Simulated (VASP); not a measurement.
A run of VASP 6.6.1:

INCAR

```
  PREC = Accurate
  ENCUT = 520
  EDIFF = 1E-6
  ISMEAR = -1
  SIGMA = 0.05
  LREAL = False
  LASPH = True
  NELM = 100
  ALGO = Normal
  ISIF = 2
  LWAVE = False
  LCHARG = False
  NBANDS = 20
```

Contents of KPOINTS:

```
regular mesh
0
Gamma
  14 14 14
```

The input POSCAR:

```
In
1.0
   -2.8159465235      2.8159465235      1.4794054124
    2.8159465235     -2.8159465235      1.4794054124
    2.8159465235      2.8159465235     -1.4794054124
In
2
Direct
   -0.3750000000     -0.1250000000     -0.2500000000
    0.3750000000      0.1250000000      0.2500000000
```

Potentials or basis: VASP PAW LDA potentials, release 64 (In_d).

Run with:

```sh
$ cat potpaw_LDA.64/In_d/POTCAR > POTCAR
$ mpirun -np 1 vasp_std > vasp.out
```

Hardware: 1 thread of Oxide Virtual Turin-like Processor (shared host).

Question: How long does it take, and how much memory?

Answer: Run time: 5.1 min on 1 thread of Oxide Virtual Turin-like Processor, on a shared host, peak memory 0.26 GiB. Counts: scf iterations 11, k points 244.
